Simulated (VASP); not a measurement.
# LaC (I4mm) in VASP: single point with PBE

Aim: the single point of LaC with PBE.

Everything below comes from runs of VASP 6.6.1. Logs are shortened: lines on timing, memory, paths and dates and some standing lists are left out, and cuts for length are marked.

## Step 1: The cell of the first run

It takes space group I4mm (No. 107, tetragonal). Conventional cell: a = 3.842 Å, b = 3.842 Å, c = 5.433 Å, α = 90.00°, β = 90.00°, γ = 90.00°. Within 3.3 Å of La (site symmetry 4mm) lie 6 C at 2.52 to 2.92 Å. C (site symmetry 4mm) has 6 La at 2.52 to 2.92 Å within 3.3 Å.

## Step 2: Single point, PBE (atom 2 (C) moved 0.2 Å along x)

Contents of INCAR:

```
SYSTEM = LaC
  PREC = Accurate
  ENCUT = 600
  EDIFF = 1E-6
  ISMEAR = 0
  SIGMA = 0.05
  LREAL = .FALSE.
  LASPH = .TRUE.
  NELM = 200
  ALGO = Normal
  ISIF = 2
  LWAVE = .FALSE.
  LCHARG = .FALSE.
  GGA = PE
  NBANDS = 14
  GGA_COMPAT = .FALSE.
  LMAXMIX = 6
```

Contents of KPOINTS:

```
regular mesh
0
G
  12 12 12
  0 0 0
```

Contents of POSCAR:

```
LaC
1.0
    0.0000000000      2.7165836941      2.7165836941
    2.7165836941      0.0000000000      2.7165836941
    2.7165836941      2.7165836941      0.0000000000
La C
1 1
Direct
    0.5000000000      0.5000000000      0.5000000000
   -0.0368109402      0.0368109402      0.0368109402
```

Potentials or basis: VASP PAW PBE potentials, release 64 (La, C).

Run with:

```console
> cat potpaw_PBE.64/La/POTCAR potpaw_PBE.64/C/POTCAR > POTCAR
> mpirun -np 1 vasp_std > vasp.out
```

OUTCAR:

```text
SYSTEM = LaC
   PREC = Accurate
   ENCUT = 600
   EDIFF = 1E-6
   ISMEAR = 0
   LREAL = .FALSE.
   LASPH = .TRUE.
   NELM = 200
   ISIF = 2
   GGA = PE

 ion  position               nearest neighbor table
   1  0.500  0.500  0.500-   2 2.52   2 2.72   2 2.72   2 2.72   2 2.72
   2  0.963  0.037  0.037-   1 2.52   1 2.72   1 2.72   1 2.72   1 2.72

  LATTYP: Found a face centered cubic cell.
 ALAT       =     5.4331673882

  Lattice vectors:

 A1 = (   0.0000000000,   2.7165836941,   2.7165836941)
 A2 = (   2.7165836941,   0.0000000000,   2.7165836941)
 A3 = (   2.7165836941,   2.7165836941,   0.0000000000)

Analysis of symmetry for initial positions (statically):
=====================================================================
 Subroutine PRICEL returns:
 Original cell was already a primitive cell.

 Routine SETGRP: Setting up the symmetry group for a
 face centered cubic supercell.

 Subroutine GETGRP returns: Found  8 space group operations
 (whereof  8 operations were pure point group operations)
 out of a pool of 48 trial point group operations.

The static configuration has the point symmetry C_4v.

Analysis of symmetry for dynamics (positions and initial velocities):
=====================================================================
 Subroutine PRICEL returns:
 Original cell was already a primitive cell.

 Routine SETGRP: Setting up the symmetry group for a
 face centered cubic supercell.

 Subroutine GETGRP returns: Found  8 space group operations
 (whereof  8 operations were pure point group operations)
 out of a pool of 48 trial point group operations.

The dynamic configuration has the point symmetry C_4v.

 Subroutine INISYM returns: Found  8 space group operations
 (whereof  8 operations are pure point group operations),
 and found     1 'primitive' translations

----------------------------------------------------------------------------------------

                                     Primitive cell

  volume of cell :      40.0958

  direct lattice vectors                    reciprocal lattice vectors
     0.000000000  2.716583694  2.716583694    -0.184054701  0.184054701  0.184054701
     2.716583694  0.000000000  2.716583694     0.184054701 -0.184054701  0.184054701
     2.716583694  2.716583694  0.000000000     0.184054701  0.184054701 -0.184054701

  length of vectors
     3.841829504  3.841829504  3.841829504     0.318792094  0.318792094  0.318792094

  position of ions in fractional coordinates (direct lattice)
     0.500000000  0.500000000  0.500000000
     0.963189060  0.036810940  0.036810940

  ion indices of the primitive-cell ions
   primitive index   ion index
                 1           1
                 2           2

----------------------------------------------------------------------------------------

 KPOINTS: regular mesh

Automatic generation of k-mesh.
 Grid dimensions read from file:
 generate k-points for:   12   12   12

 Generating k-lattice:

  Cartesian coordinates                     Fractional coordinates (reciprocal lattice)
    -0.015337892  0.015337892  0.015337892     0.083333333  0.000000000  0.000000000
     0.015337892 -0.015337892  0.015337892     0.000000000  0.083333333  0.000000000
     0.015337892  0.015337892 -0.015337892     0.000000000  0.000000000  0.083333333

  Length of vectors
     0.026566008  0.026566008  0.026566008

  Shift w.r.t. Gamma in fractional coordinates (k-lattice)
     0.000000000  0.000000000  0.000000000

 Subroutine IBZKPT returns following result:
 ===========================================

 Found    163 irreducible k-points:

 Following reciprocal coordinates:
            Coordinates               Weight
  0.000000  0.000000  0.000000      1.000000
  0.083333  0.000000  0.000000      8.000000
  0.166667  0.000000  0.000000      8.000000
  0.250000  0.000000  0.000000      8.000000
  0.333333  0.000000  0.000000      8.000000
  0.416667  0.000000  0.000000      8.000000
[... 16 lines left out ...]
  0.000000 -0.333333  0.083333      8.000000
 -0.250000  0.083333  0.000000     16.000000
 [... further k-points ...]
   k-points           NKPTS =    163   k-points in BZ     NKDIM =    163   number of bands    NBANDS=     14
   number of dos      NEDOS =    301   number of ions     NIONS =      2
   total plane-waves  NPLWV =  32768
   dimension x,y,z NGX =    32 NGY =   32 NGZ =   32
   dimension x,y,z NGXF=    64 NGYF=   64 NGZF=   64
   ions per type =               1   1
   NGX,Y,Z   is equivalent  to a cutoff of  13.85, 13.85, 13.85 a.u.
   NGXF,Y,Z  is equivalent  to a cutoff of  27.69, 27.69, 27.69 a.u.
 SYSTEM =  LaC
   PREC   = accura    normal or accurate (medium, high low for compatibility)
   ISTART =      0    job   : 0-new  1-cont  2-samecut
   ICHARG =      2    charge: 1-file 2-atom 10-const
   ISPIN  =      1    spin polarized calculation?
   LNONCOLLINEAR =      F non collinear calculations
   LSORBIT =      F    spin-orbit coupling
   LASPH  =      T    aspherical Exc in radial PAW
   ENCUT  =  600.0 eV  44.10 Ry    6.64 a.u.   7.67  7.67  7.67*2*pi/ulx,y,z
   NELM   =    200;   NELMIN=  2; NELMDL= -5     # of ELM steps
   EDIFF  = 0.1E-05   stopping-criterion for ELM
   LREAL  =      F    real-space projection
   EDIFFG = 0.1E-04   stopping-criterion for IOM
   NSW    =      0    number of steps for IOM
   IBRION =     -1    ionic relax: 0-MD 1-quasi-New 2-CG
   NFREE  =      0    steps in history (QN), initial steepest desc. (CG)
   ISIF   =      2    stress and relaxation
   ISYM   =      2    0-nonsym 1-usesym 2-fastsym
   POTIM  = 0.5000    time-step for ionic-motion
   TEBEG  =    0.0;   TEEND  =   0.0 temperature during run
   PSTRESS=    0.0 pullay stress
   NELECT =      15.0000    total number of electrons
   NUPDOWN=      -1.0000    fix difference up-down
   EMIN   =  10.00;   EMAX   =-10.00  energy-range for DOS
   EFERMI =   0.00;   METHOD = LEGACY
   ISMEAR =     0;   SIGMA  =   0.05  broadening in eV -4-tet -1-fermi 0-gaus
   EFERMI_NEDOS =   21; number of points for ismear=-14 and -15
   IALGO  =     38    algorithm
   IMIX   =      4    mixing-type and parameters
     AMIX     =   0.40;   BMIX     =  1.00
     AMIX_MAG =   1.60;   BMIX_MAG =  1.00
  volume/ion in A,a.u.               =      20.05       135.29
  Fermi-wavevector in a.u.,A,eV,Ry     =   1.179611  2.229142 18.932265  1.391482
  Thomas-Fermi vector in A             =   2.315919
   LORBIT       =      0    0 simple, 1 ext, 2 COOP (PROOUT), +10 PAW based schemes
   GGA     = PE    functional components
   LHFCALC =     F    Hartree Fock is set to
   AEXX    =    0.0000 exact exchange contribution
   IVDW    =     0    specifies the selected vdW correction
   LEPSILON=     F    determine dielectric tensor
   LRPA    =     F    only Hartree local field effects (RPA)
 non-spin polarized calculation
 Gauss-broadening in eV      SIGMA  =   0.05
  energy-cutoff  :      600.00
  volume of cell :       40.10
 maximum number of plane-waves:      1363
   NGX = 15   NGY = 15   NGZ = 15

 number of electron      14.9999999 magnetization

 Free energy of the ion-electron system (eV)
  ---------------------------------------------------
  ext. energy  EPLUGINS =         0.00000000
  ---------------------------------------------------
  free energy    TOTEN  =       -13.36800608 eV

  energy without entropy =      -13.36378426  energy(sigma->0) =      -13.36589517

 E-fermi :   7.2613     XC(G=0): -10.3963

 val. band max:        7.2565208092   @ k =   0.0833  -0.4167   0.5000
 cond. band min:       7.2613525310   @ k =  -0.3333   0.3333   0.0833
 fundamental gap:      0.0048317218
 Fermi energy:         7.2613006858

 k-point     1 :       0.0000    0.0000    0.0000
  band No.  band energies     occupation
      1     -23.8891      2.00000
      2      -7.1417      2.00000
      3      -7.0771      2.00000
      4      -7.0771      2.00000
      5      -1.3732      2.00000
      6       7.5976      0.00000
      7       7.5976      0.00000
      8       7.6046      0.00000
      9      10.0076      0.00000
     10      10.0943      0.00000
     11      10.0943      0.00000
     12      10.3830      0.00000
     13      11.3981      0.00000
     14      11.4171      0.00000

 k-point     2 :       0.0833    0.0000    0.0000
  band No.  band energies     occupation
      1     -23.8780      2.00000
      2      -7.2426      2.00000
      3      -7.1148      2.00000
      4      -7.0853      2.00000
      5      -1.2206      2.00000
      6       7.2225      1.72798
      7       7.4477      0.00000
      8       7.5779      0.00000
      9       9.8124      0.00000
     10      10.1125      0.00000
     11      10.1554      0.00000
     12      10.6779      0.00000
     13      11.3363      0.00000
     14      11.3856      0.00000

 k-point     3 :       0.1667    0.0000    0.0000
  band No.  band energies     occupation
      1     -23.8474      2.00000
      2      -7.5659      2.00000
      3      -7.1423      2.00000
      4      -7.1076      2.00000
      5      -0.8297      2.00000
      6       6.5973      2.00000
      7       7.0793      2.00000
      8       7.2103      1.85067
      9       9.6579      0.00000
     10      10.3107      0.00000
     11      10.3352      0.00000
     12      10.9933      0.00000
     13      11.2786      0.00000
     14      11.3352      0.00000
[... 324 lines left out ...]
 k-point    23 :       0.0000   -0.3333    0.0833
  band No.  band energies     occupation
      1     -23.7442      2.00000
      2      -8.3901      2.00000
      3      -7.3154      2.00000
      4      -7.1619      2.00000
      5       0.2001      2.00000
      6       5.1530      2.00000
      7       6.1139      2.00000
      8       6.5327      2.00000
      9      10.0472      0.00000
     10      10.6732      0.00000
     11      10.8315      0.00000
     12      11.2069      0.00000
     13      11.2856      0.00000
     14      11.2890      0.00000

 k-point    24 :      -0.2500    0.0833    0.0000
  band No.  band energies     occupation
      1     -23.7833      2.00000
      2      -8.0958      2.00000
      3      -7.2548      2.00000
      4      -7.1477      2.00000
      5      -0.1587      2.00000
      6       5.6249      2.00000
      7       6.3778      2.00000
      8       6.8303      2.00000
      9       9.7913      0.00000
     10      10.5081      0.00000
     11      10.7780      0.00000
     12      11.2065      0.00000
     13      11.2318      0.00000
     14      11.2819      0.00000

 [... further k-points ...]

------------------------ aborting loop because EDIFF is reached ----------------------------------------

  FORCE on cell =-STRESS in cart. coord.  units (eV):
  Direction    XX          YY          ZZ          XY          YZ          ZX
  --------------------------------------------------------------------------------------
  -------------------------------------------------------------------------------------
  Total       -0.4701489      0.1270849      0.1270849     -0.0000000     -0.0000000      0.0000000
  in kB      -18.7865372      5.0781490      5.0781490     -0.0000000     -0.0000000      0.0000000
  external PRESSURE =      -2.8767464 kB  Pullay stress =       0.0000000 kB

 VOLUME and BASIS-vectors are now :
 -----------------------------------------------------------------------------
  energy-cutoff  :      600.00
  volume of cell :       40.10
      direct lattice vectors                 reciprocal lattice vectors
     0.000000000  2.716583694  2.716583694    -0.184054701  0.184054701  0.184054701
     2.716583694  0.000000000  2.716583694     0.184054701 -0.184054701  0.184054701
     2.716583694  2.716583694  0.000000000     0.184054701  0.184054701 -0.184054701

 POSITION                                       TOTAL-FORCE (eV/Angst)
 -----------------------------------------------------------------------------------
      2.71658      2.71658      2.71658        -0.084061      0.000000      0.000000
      0.20000      2.71658      2.71658         0.084061      0.000000      0.000000
 -----------------------------------------------------------------------------------
    total drift:                                0.000187      0.000000      0.000000

  FREE ENERGIE OF THE ION-ELECTRON SYSTEM (eV)
  ---------------------------------------------------
  free  energy   TOTEN  =       -13.3680060759 eV

  energy  without entropy=      -13.3637842614  energy(sigma->0) =      -13.36589517
```

Run time: 2 min. Hardware: 1 thread of Intel Xeon (Emerald Rapids), shared host; peak memory 0.29 GiB.

What came out:

```
Free energy            : -13.3680 eV
Pressure               : -0.3 GPa
Largest force          : 0.084 eV/Å
Band gap on the k mesh : zero (an odd number of electrons rules out a gap without spin polarisation)
```

Forces on the atoms (eV/Å):
```
La  -0.084  0.000  0.000
C    0.084  0.000  0.000
```

Caveat: the cell differs from its parent crystal (atom 2 (C) moved 0.2 Å along x); spin-orbit coupling is left out, which moves the levels of the heavy elements; an odd number of electrons without spin polarisation forces a metal; a magnetic or distorted state may lie lower.
